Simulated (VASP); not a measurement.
Here is a VASP 6.6.1 calculation.

INCAR

```
  PREC = Accurate
  ENCUT = 500
  EDIFF = 1E-6
  ISMEAR = 0
  SIGMA = 0.01
  LREAL = F
  LASPH = T
  NELM = 120
  ALGO = Normal
  ISIF = 2
  LWAVE = F
  LCHARG = T
  GGA = CA
  LELF = T
  LVHAR = T
  NBANDS = 17
  GGA_COMPAT = F
```

Contents of KPOINTS:

```
Automatic mesh
0
Gamma
  12 12 12
```

POSCAR

```
SnSe
1.0
    0.0000000000      2.6866952060      2.6866952060
    2.6866952060      0.0000000000      2.6866952060
    2.6866952060      2.6866952060      0.0000000000
Sn Se
1 1
Direct
    0.0000000000      0.0000000000      0.0000000000
    0.5000000000      0.5000000000      0.5000000000
```

Potentials or basis: VASP PAW LDA potentials, release 64 (Sn_d, Se).

Run with:

```bash
$ cat potpaw_LDA.64/Sn_d/POTCAR potpaw_LDA.64/Se/POTCAR > POTCAR
$ mpirun -np 1 vasp_std > vasp.out
```

Q: Predict the pressure.

A: 30.4 GPa.

Q: Predict the band gap on the k mesh.

A: Zero (bands 10 and 11 overlap by 0.05 eV).

Caveat: the cell stands under pressure; semilocal functionals underestimate gaps, and a narrow one can read as zero; spin-orbit coupling is left out, which moves the levels of the heavy elements.

Time and hardware: the LDA single point behind this (2 atoms in its input) took 28 s on one MPI rank of Intel Xeon 8481C. The host was shared with other jobs.
